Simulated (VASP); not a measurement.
Here is a VASP 6.6.1 calculation.

The input INCAR:

```
PREC = Accurate
ENCUT = 520
EDIFF = 1E-6
ISMEAR = 0
SIGMA = 1.5
LREAL = Auto
LASPH = T
NELM = 80
ALGO = Normal
ISIF = 2
LWAVE = F
LCHARG = T
LDIPOL = T
IDIPOL = 3
DIPOL = 0.5 0.5 0.500
GGA = PS
LELF = T
LVHAR = T
LVACPOTAV = T
NBANDS = 88
```

KPOINTS

```
regular mesh
0
Gamma
  6 6 1
```

Contents of POSCAR:

```
Li3Nb2O6
1.0
    5.1951977330      0.0000000000      0.0000000000
   -2.5975988665      4.4991732145      0.0000000000
    0.0000000000      0.0000000000     25.1187403668
Li O Nb
6 12 4
Direct
    0.3333333333      0.6666666667      0.2985818513
    0.0000000000      0.0000000000      0.3250081364
    0.0000000000      0.0000000000      0.4867868574
    0.6666666667      0.3333333333      0.5132131426
    0.6666666667      0.3333333333      0.6749918636
    0.3333333333      0.6666666667      0.7014181487
    0.3621923835      0.3790052278      0.3619274348
    0.6209947722      0.9831871558      0.3619274348
    0.0168128442      0.6378076165      0.3619274348
    0.6378076165      0.6209947722      0.4498675591
    0.3790052278      0.0168128442      0.4498675591
    0.9831871558      0.3621923835      0.4498675591
    0.0288590502      0.7123385611      0.5501324409
    0.2876614389      0.3165204891      0.5501324409
    0.6834795109      0.9711409498      0.5501324409
    0.3044742831      0.9543281056      0.6380725652
    0.0456718944      0.3501461776      0.6380725652
    0.6498538224      0.6955257169      0.6380725652
    0.6666666667      0.3333333333      0.3933683848
    0.3333333333      0.6666666667      0.4184266090
    0.3333333333      0.6666666667      0.5815733910
    0.0000000000      0.0000000000      0.6066316152
```

Potentials or basis: VASP PAW PBE potentials, release 64 (Li_sv, O, Nb_sv).

Launch:

```bash
$ cat potpaw_PBE.64/Li_sv/POTCAR potpaw_PBE.64/O/POTCAR potpaw_PBE.64/Nb_sv/POTCAR > POTCAR
$ mpirun -np 1 vasp_std > vasp.out
```

Predict the band gap on the k mesh.

zero (bands 71 and 72 overlap by 1.34 eV).

Estimate the largest force.

1.780 eV/Å.

Forces in eV/Å, atoms in the order of the input:
```
Li   0.000  0.000  1.194
Li   0.000  0.000  1.227
Li   0.000  0.000  0.038
Li   0.000  0.000 -0.038
Li   0.000  0.000 -1.227
Li   0.000  0.000 -1.194
O   -0.790 -0.232 -1.536
O    0.596 -0.569 -1.536
O    0.195  0.800 -1.536
O    0.213  0.025 -0.083
O   -0.128  0.172 -0.083
O   -0.085 -0.197 -0.083
O   -0.213 -0.025  0.083
O    0.128 -0.172  0.083
O    0.085  0.197  0.083
O    0.790  0.232  1.536
O   -0.596  0.569  1.536
O   -0.195 -0.800  1.536
Nb   0.000  0.000  1.780
Nb   0.000  0.000  0.678
Nb   0.000  0.000 -0.678
Nb   0.000  0.000 -1.780
```

Caveat: so wide a smearing shifts energies and pressures; the PAW data sets were made with another functional, which shifts forces and pressure a little.

The PBEsol single point behind this (22 atoms in its input) took 8.9 min (wall time) on one MPI rank of AMD EPYC 9R45 (Zen 5). The host was shared with other jobs, which can slow a run.
